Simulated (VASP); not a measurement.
Write the native input for VASP 6.6.1 that does the following.

* Task: relaxation of cell and atoms
* Functional: r2SCAN
* Potentials or basis: VASP PAW PBE potentials, release 64 (Zn, O)
* Cutoff: 600 eV
* k mesh: 12 × 12 × 6
* Occupations: gaussian, width 0.02 eV
* Spin: no spin polarisation
* Dipole correction: no
* Further INCAR settings: ALGO = Normal; EDIFF = 1e-06; IBRION = 2; EDIFFG = -0.005; NSW = 100; ISIF = 3

The system is ZnO.

```
Zn O
1.0
     3.24931    0.00000    0.00000
    -1.62465    2.81398    0.00000
     0.00000    0.00000    5.20571
Zn O
2 2
Direct
  0.33333 0.66667 0.50000
  0.66667 0.33333 0.00000
  0.66667 0.33333 0.37901
  0.33333 0.66667 0.87901
```

The input as run:

POSCAR

```
ZnO
1.0
    3.2493080000      0.0000000000      0.0000000000
   -1.6246540000      2.8139832727      0.0000000000
    0.0000000000      0.0000000000      5.2057090000
Zn O
2 2
Direct
    0.3333333333      0.6666666667      0.5000000000
    0.6666666667      0.3333333333      0.0000000000
    0.6666666667      0.3333333333      0.3790100000
    0.3333333333      0.6666666667      0.8790100000
```

INCAR.step1

```
ALGO = Normal ; EDIFF = 1E-4
ENCUT = 600 ; GGA = PE
ISMEAR = 0 ; LASPH = T
LCHARG = F ; LREAL = F
LWAVE = T ; NELM = 100
PREC = Accurate ; SIGMA = 0.02
```

INCAR.step2

```
ALGO = Normal ; EDIFF = 1E-6
EDIFFG = -0.005 ; ENCUT = 600
IBRION = 2 ; ISIF = 3
ISMEAR = 0 ; ISTART = 1
LASPH = T ; LCHARG = F
LMIXTAU = T ; LREAL = F
LWAVE = F ; METAGGA = R2SCAN
NELM = 100 ; NSW = 100
PREC = Accurate ; SIGMA = 0.02
```

KPOINTS

```
k-points
0
Gamma
  12 12 6
```

Potentials or basis: VASP PAW PBE potentials, release 64 (Zn, O).

The run is started by

```bash
$ cat potpaw_PBE.64/Zn/POTCAR potpaw_PBE.64/O/POTCAR > POTCAR
$ cp INCAR.step1 INCAR
$ mpirun -np 1 vasp_std > vasp.out
$ cp INCAR.step2 INCAR
$ mpirun -np 1 vasp_std > vasp.out
```

Results of the run:

```json
{
  "Relaxed volume": "11.86 Å³/atom",
  "Relaxed cell": "a = 3.240 Å, b = 3.240 Å, c = 5.221 Å, α = 90.00°, β = 90.00°, γ = 120.00°",
  "Space group after relaxing (to 0.1 Å)": "P6_3mc (No. 186)",
  "Energy gained by relaxing": "0.3 meV/atom",
  "Ionic steps": "20",
  "Pressure after relaxing": "0.0 GPa",
  "Band gap on the k mesh": "1.23 eV"
}
```

Caveat: the PAW data sets were made with another functional, which shifts forces and pressure a little.

Run time: 50 min on 1 thread of Intel(R) Xeon(R) 6975P-C (Granite Rapids), with other jobs on the host, peak memory 0.25 GiB.
